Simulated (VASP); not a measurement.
# TaSi (P6_3/mmc) in VASP: relaxation of cell and atoms with PBE

Aim: the relaxation of cell and atoms of TaSi with PBE.

Program: VASP 6.6.1. These are calculated values, not measurements. Logs are shortened: lines on timing, memory, paths and dates and some standing lists are left out, and cuts for length are marked.

### Step 1. The cell of the first run

It takes space group P6_3/mmc (No. 194, hexagonal). The conventional cell has a = 3.038 Å, b = 3.038 Å, c = 8.022 Å, α = 90.00°, β = 90.00°, γ = 120.00°. Ta (site symmetry -3m) has 6 Si at 2.66 Å and 6 Ta at 3.04 Å within 3.5 Å. Si (site symmetry -6m2) has 6 Ta at 2.66 Å and 6 Si at 3.04 Å within 3.5 Å.

### Step 2. Relaxation of cell and atoms, PBE

INCAR

```
PREC = Accurate
ENCUT = 500
EDIFF = 1E-7
ISMEAR = 0
SIGMA = 0.1
LREAL = F
LASPH = T
NELM = 120
ALGO = Normal
ISIF = 3
LWAVE = F
LCHARG = F
GGA = PE
IBRION = 2
NSW = 100
EDIFFG = -0.01
GGA_COMPAT = F
NELMIN = 4
```

KPOINTS

```
Automatic mesh
0
Gamma
  18 18 6
```

POSCAR

```
TaSi
1.0
    3.0380946587      0.0000000000      0.0000000000
   -1.5190473293      2.6310671535      0.0000000000
    0.0000000000      0.0000000000      8.0220524976
Ta Si
2 2
Direct
    0.0000000000      0.0000000000      0.0000000000
    0.0000000000      0.0000000000      0.5000000000
    0.3333333333      0.6666666667      0.2500000000
    0.6666666667      0.3333333333      0.7500000000
```

Potentials or basis: VASP PAW PBE potentials, release 64 (Ta_pv, Si).

Started as:

```sh
cat potpaw_PBE.64/Ta_pv/POTCAR potpaw_PBE.64/Si/POTCAR > POTCAR
mpirun -np 1 vasp_std > vasp.out
```

OUTCAR:

```text
PREC = Accurate
   ENCUT = 500
   EDIFF = 1E-7
   ISMEAR = 0
   LREAL = F
   LASPH = T
   NELM = 120
   ISIF = 3
   GGA = PE
   IBRION = 2
   NSW = 100
   EDIFFG = -0.01
   NELMIN = 4

 ion  position               nearest neighbor table
   1  0.000  0.000  0.000-   3 2.66   4 2.66   3 2.66   4 2.66   4 2.66   3 2.66
   2  0.000  0.000  0.500-   3 2.66   4 2.66   3 2.66   4 2.66   4 2.66   3 2.66
   3  0.333  0.667  0.250-   1 2.66   2 2.66   1 2.66   2 2.66   1 2.66   2 2.66
   4  0.667  0.333  0.750-   1 2.66   2 2.66   1 2.66   2 2.66   1 2.66   2 2.66

  LATTYP: Found a hexagonal cell.
 ALAT       =     3.0380946587
 C/A-ratio  =     2.6404880028

  Lattice vectors:

 A1 = (   3.0380946587,   0.0000000000,   0.0000000000)
 A2 = (  -1.5190473293,   2.6310671535,   0.0000000000)
 A3 = (   0.0000000000,   0.0000000000,   8.0220524976)

Analysis of symmetry for initial positions (statically):
=====================================================================
 Subroutine PRICEL returns:
 Original cell was already a primitive cell.

 Routine SETGRP: Setting up the symmetry group for a
 hexagonal supercell.

 Subroutine GETGRP returns: Found 24 space group operations
 (whereof 12 operations were pure point group operations)
 out of a pool of 24 trial point group operations.

The static configuration has the point symmetry D_3d.
 The point group associated with its full space group is D_6h.

Analysis of symmetry for dynamics (positions and initial velocities):
=====================================================================
 Subroutine PRICEL returns:
 Original cell was already a primitive cell.

 Routine SETGRP: Setting up the symmetry group for a
 hexagonal supercell.

 Subroutine GETGRP returns: Found 24 space group operations
 (whereof 12 operations were pure point group operations)
 out of a pool of 24 trial point group operations.

The dynamic configuration has the point symmetry D_3d.
 The point group associated with its full space group is D_6h.

 Subroutine INISYM returns: Found 24 space group operations
 (whereof 12 operations are pure point group operations),
 and found     1 'primitive' translations

----------------------------------------------------------------------------------------

                                     Primitive cell

  volume of cell :      64.1237

[... 99 lines left out ...]
   ISYM   =      2    0-nonsym 1-usesym 2-fastsym
   POTIM  = 0.5000    time-step for ionic-motion
   TEBEG  =    0.0;   TEEND  =   0.0 temperature during run
   PSTRESS=    0.0 pullay stress
   NELECT =      30.0000    total number of electrons
   NUPDOWN=      -1.0000    fix difference up-down
   EMIN   =  10.00;   EMAX   =-10.00  energy-range for DOS
   EFERMI =   0.00;   METHOD = LEGACY
   ISMEAR =     0;   SIGMA  =   0.10  broadening in eV -4-tet -1-fermi 0-gaus
   EFERMI_NEDOS =   21; number of points for ismear=-14 and -15
   IALGO  =     38    algorithm
   IMIX   =      4    mixing-type and parameters
     AMIX     =   0.40;   BMIX     =  1.00
     AMIX_MAG =   1.60;   BMIX_MAG =  1.00
  volume/ion in A,a.u.               =      16.03       108.18
  Fermi-wavevector in a.u.,A,eV,Ry     =   1.270893  2.401640 21.975710  1.615169
  Thomas-Fermi vector in A             =   2.403856
   LORBIT       =      0    0 simple, 1 ext, 2 COOP (PROOUT), +10 PAW based schemes
   GGA     = PE    functional components
   LHFCALC =     F    Hartree Fock is set to
   AEXX    =    0.0000 exact exchange contribution
   IVDW    =     0    specifies the selected vdW correction
   LEPSILON=     F    determine dielectric tensor
   LRPA    =     F    only Hartree local field effects (RPA)
 conjugate gradient relaxation of ions
 non-spin polarized calculation
 Gauss-broadening in eV      SIGMA  =   0.10
  energy-cutoff  :      500.00
  volume of cell :       64.12
 maximum number of plane-waves:      1685
 NGX is ok and might be reduce to    24

--------------------------------------- Ionic step        1  -------------------------------------------

 number of electron      29.9999999 magnetization

 Free energy of the ion-electron system (eV)
  ---------------------------------------------------
  ext. energy  EPLUGINS =         0.00000000
  ---------------------------------------------------
  free energy    TOTEN  =       -35.56676866 eV

  energy without entropy =      -35.55768237  energy(sigma->0) =      -35.56222551

------------------------ aborting loop because EDIFF is reached ----------------------------------------

  FORCE on cell =-STRESS in cart. coord.  units (eV):
  Direction    XX          YY          ZZ          XY          YZ          ZX
  --------------------------------------------------------------------------------------
  -------------------------------------------------------------------------------------
  Total        0.0611819      0.0611819     -0.0062680      0.0000000      0.0000000     -0.0000000
  in kB        1.5286743      1.5286743     -0.1566098      0.0000000      0.0000000     -0.0000000
  external PRESSURE =       0.9669129 kB  Pullay stress =       0.0000000 kB
[... 101 lines left out ...]
--------------------------------------- Ionic step        4  -------------------------------------------

 number of electron      29.9999999 magnetization

 Free energy of the ion-electron system (eV)
  ---------------------------------------------------
  ext. energy  EPLUGINS =         0.00000000
  ---------------------------------------------------
  free energy    TOTEN  =       -35.56681993 eV

  energy without entropy =      -35.55757196  energy(sigma->0) =      -35.56219595

 E-fermi :   7.7895     XC(G=0): -12.0138

 val. band max:        7.7875772762   @ k =   0.0000   0.0000   0.3333
 cond. band min:       7.7920117428   @ k =   0.0556  -0.0000   0.5000
 fundamental gap:      0.0044344666
 Fermi energy:         7.7895344101

 k-point     1 :       0.0000    0.0000    0.0000
  band No.  band energies     occupation
      1     -26.7029      2.00000
      2     -26.6597      2.00000
      3     -26.1407      2.00000
      4     -26.1407      2.00000
      5     -26.1390      2.00000
      6     -26.1390      2.00000
[... 505 lines left out ...]
      6     -26.3416      2.00000
[... 11 lines left out ...]
     18       9.6731      0.00000
     19      11.1958      0.00000

 [... further k-points ...]

------------------------ aborting loop because EDIFF is reached ----------------------------------------

  FORCE on cell =-STRESS in cart. coord.  units (eV):
  Direction    XX          YY          ZZ          XY          YZ          ZX
  --------------------------------------------------------------------------------------
  -------------------------------------------------------------------------------------
  Total        0.0049452      0.0049452     -0.0049715      0.0000000      0.0000000      0.0000000
  in kB        0.1234711      0.1234711     -0.1241290      0.0000000      0.0000000      0.0000000
  external PRESSURE =       0.0409377 kB  Pullay stress =       0.0000000 kB
[... 19 lines left out ...]
  FREE ENERGIE OF THE ION-ELECTRON SYSTEM (eV)
  ---------------------------------------------------
  free  energy   TOTEN  =       -35.5668199296 eV

  energy  without entropy=      -35.5575719622  energy(sigma->0) =      -35.56219595

 reached required accuracy - stopping structural energy minimisation
```

Run time: 11 min. Hardware: 1 thread of Oxide Virtual Turin-like, shared host; peak memory 0.27 GiB.

Results:

* Free energy: -35.5668 eV
* Relaxed volume: 16.04 Å³/atom
* Relaxed cell: a = 3.040 Å, b = 3.040 Å, c = 8.016 Å, α = 90.00°, β = 90.00°, γ = 120.00°
* Space group after relaxing (to 0.1 Å): P6_3/mmc (No. 194)
* Energy gained by relaxing: 0.0 meV/atom
* Ionic steps: 4
* Pressure after relaxing: 0.0 GPa
* Band gap on the k mesh: zero (bands 15 and 16 overlap by 1.96 eV)

Final structure:
```xyz
4
Lattice="3.0403 0.0000 0.0000 -1.5201 2.6330 0.0000 0.0000 0.0000 8.0162" Properties=species:S:1:pos:R:3 pbc="T T T"
Ta    3.0403    0.0000    0.0000
Ta    3.0403    0.0000    4.0081
Si    0.0000    1.7553    2.0040
Si    1.5201    0.8777    6.0121
```

Caveat: spin-orbit coupling is left out, which moves the levels of the heavy elements.
